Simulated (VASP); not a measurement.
**ScBSb3: relaxation of cell and atoms with PBE**

ScBSb3:

```
Sc B Sb
1.0
     4.85803    0.00000    0.00000
     0.00000    4.85803    0.00000
     0.00000    0.00000    4.85803
Sc B Sb
1 1 3
Direct
  0.50000 0.50000 0.50000
  0.00000 0.00000 0.00000
  0.50000 0.00000 0.00000
  0.00000 0.50000 0.00000
  0.00000 0.00000 0.50000
```

The cell was generated, and may not be a known phase.

| Item | Value |
| --- | --- |
| Program | VASP 6.6.1 |
| Task | relaxation of cell and atoms |
| Functional | PBE |
| Potentials or basis | VASP PAW PBE potentials, release 64 (Sc_sv, B, Sb) |
| Cutoff | 500 eV |
| k mesh | 4 × 4 × 4 |
| Occupations | gaussian, width 0.2 eV |
| Spin | no spin polarisation |
| Dipole correction | no |
| Further INCAR settings | ALGO = Normal; EDIFF = 1e-07; IBRION = 2; EDIFFG = -0.08; NSW = 36; ISIF = 3 |

| Property | Result |
| --- | --- |
| Relaxed volume | 22.48 Å³/atom |
| Relaxed cell | a = 4.826 Å, b = 4.826 Å, c = 4.826 Å, α = 90.00°, β = 90.00°, γ = 90.00° |
| Space group after relaxing (to 0.1 Å) | Pm-3m (No. 221) |
| Energy gained by relaxing | 0.7 meV/atom |
| Ionic steps | 2 |
| Pressure after relaxing | 0.5 GPa |
| Band gap on the k mesh | zero (an odd number of electrons rules out a gap without spin polarisation) |

The path:
```tsv
step	energy change (eV)	largest force (eV/Å)	pressure (GPa)	volume (Å³)
1	0.0000	0.0000	-0.95	114.65
2	-0.0037	0.0000	0.45	112.41
```

Final structure:
```cif
data_structure
_symmetry_space_group_name_H-M 'P 1'
_symmetry_Int_Tables_number 1
_cell_length_a 4.8261
_cell_length_b 4.8261
_cell_length_c 4.8261
_cell_angle_alpha 90.000
_cell_angle_beta 90.000
_cell_angle_gamma 90.000
_cell_volume 112.41
loop_
_atom_site_label
_atom_site_type_symbol
_atom_site_fract_x
_atom_site_fract_y
_atom_site_fract_z
_atom_site_occupancy
Sc1 Sc 0.50000 0.50000 0.50000 1
B1 B 0.00000 0.00000 0.00000 1
Sb1 Sb 0.50000 0.00000 0.00000 1
Sb2 Sb 0.00000 0.50000 0.00000 1
Sb3 Sb 0.00000 0.00000 0.50000 1
```

Levels at points of the mesh, in eV from the Fermi level:
```tsv
k point	band 10	band 11	band 12	band 13	band 14	band 15	band 16	band 17	band 18
(0.00, 0.00, 0.00)	-5.55	-3.56	0.38	0.38	0.38	0.39	0.39	0.39	0.48
(0.50, 0.00, 0.00)	-4.24	-2.16	-2.01	-1.70	-1.70	-0.42	-0.42	0.56	0.58
(0.50, 0.50, 0.00)	-4.32	-2.10	-2.10	-1.22	-1.22	0.72	0.73	0.97	2.02
(0.50, 0.50, 0.50)	-4.56	-4.56	-0.34	0.89	0.89	0.89	1.06	1.06	2.62
```

Run time: 35 s on 1 thread of Intel Xeon 8481C (shared host), peak memory 0.22 GiB.

Caveat: spin-orbit coupling is left out, which moves the levels of the heavy elements; an odd number of electrons without spin polarisation forces a metal; a magnetic or distorted state may lie lower.
